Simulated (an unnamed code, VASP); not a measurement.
## One calculation of SiC, two programs

INCAR

```
SYSTEM = SiC
PREC = Accurate
ENCUT = 520
EDIFF = 1E-7
ISMEAR = 0
SIGMA = 0.02
LREAL = .False.
LASPH = .True.
NELM = 120
ALGO = Normal
ISIF = 2
LWAVE = .False.
LCHARG = .False.
GGA = PS
IBRION = 2
NSW = 60
EDIFFG = -0.002
GGA_COMPAT = .False.
NELMIN = 4
```

KPOINTS

```
Automatic mesh
0
Gamma
  10 10 10
  0 0 0
```

Contents of POSCAR:

```
SiC
1.0
    0.0000000000      2.1851360485      2.1566458813
    2.1851360485      0.0000000000      2.1566458813
    2.1851360485      2.1851360485      0.0000000000
Si C
1 1
Direct
    0.0000000000      0.0000000000      0.0000000000
    0.2500000000      0.2500000000      0.2500000000
```

Input for the unnamed code:

```yaml
crystal:
  lattice:
    - [0.0, 2.1851360485, 2.1566458813]
    - [2.1851360485, 0.0, 2.1566458813]
    - [2.1851360485, 2.1851360485, 0.0]
  atoms:
    - { symbol: Si, position: [0.0, 0.0, 0.0] }
    - { symbol: C, position: [0.25, 0.25, 0.25] }
basis:
  ecutwfc: 420
kpoints:
  mp_grid: { grid: [10, 10, 10] }
hamiltonian:
  xc: pbesol
scf:
  occupations: { method: gaussian, width: 0.02 }
output:
  forces: true
  stress: true
  eigenvalues: true
relax:
  adjacent_minimum: "off"
  f_tol: 0.002
  max_steps: 40
```

Change from the starting cell: strained cell.

Alike in both runs: task relaxation of the atoms; functional PBEsol; k mesh 10 × 10 × 10; occupations gaussian, width 0.02 eV; no spin polarisation.

|  | VASP | unnamed code |
| --- | --- | --- |
| version | VASP 6.6.1 | unnamed code |
| potentials or method | VASP PAW PBE potentials, release 64 (Si, C) | scalar-relativistic, plane waves, PAW |
| plane-wave cutoff (eV) | 520 | 420 |
| valence electrons in the cell | 8 | 8 |

|  | VASP | unnamed code | unnamed code less VASP |
| --- | --- | --- | --- |
| gap on the k mesh at the Fermi level, each at its own relaxed structure (eV) | 1.09 | 1.10 | +0.010 |

VASP's potentials were made for PBE, not for PBEsol. The unnamed code's warnings: stress scf threshold loose.

Noted on VASP's run: the relaxation stopped at its first step, so nothing moved.

Cost of the runs:

- unnamed code: 0.69 s of wall time on 4 threads of an Intel Xeon 6975P-C (Granite Rapids), started by `dft run input.yaml --threads 4 --pin off --max-ram 8192MiB --backend cpu --events-out ev --progress --plain --runs-dir out`.

Each run was timed once on a host shared with other jobs, which can slow it. The unnamed code's time covers its whole relaxation. The unnamed code was a development build. These times show the scale of the cost.
